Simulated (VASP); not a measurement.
A run of VASP 6.6.1:

File INCAR:

```
ALGO = Normal
EDIFF = 1E-6
ENCUT = 520
GGA = PE
ISIF = 2
ISMEAR = 0
LASPH = T
LCHARG = T
LELF = T
LREAL = F
LVHAR = T
LWAVE = F
NBANDS = 17
NELM = 100
PREC = Accurate
SIGMA = 0.05
```

The input KPOINTS:

```
k-points
0
Gamma
  12 12 10
```

POSCAR

```
BiN
1.0
    3.4893699739      0.0000000000      0.0000000000
   -1.7446849870      3.0218830406      0.0000000000
    0.0000000000      0.0000000000      3.2651770091
Bi N
1 1
Direct
    0.0000000000      0.0000000000      0.0000000000
    0.6895934416      0.3333333333      0.5000000000
```

Potentials or basis: VASP PAW PBE potentials, release 64 (Bi_d, N).

Launch:

```console
$ cat potpaw_PBE.64/Bi_d/POTCAR potpaw_PBE.64/N/POTCAR > POTCAR
$ mpirun -np 1 vasp_std > vasp.out
```

Hardware: 1 thread of Intel(R) Xeon(R) 6975P-C (Granite Rapids), with other jobs on the host.

Q: How long does it take, and how much memory?

A: It took 86 s on 1 thread of Intel(R) Xeon(R) 6975P-C (Granite Rapids), with other jobs on the host, peak memory 0.33 GiB. Counts: scf iterations 13, k points 444.
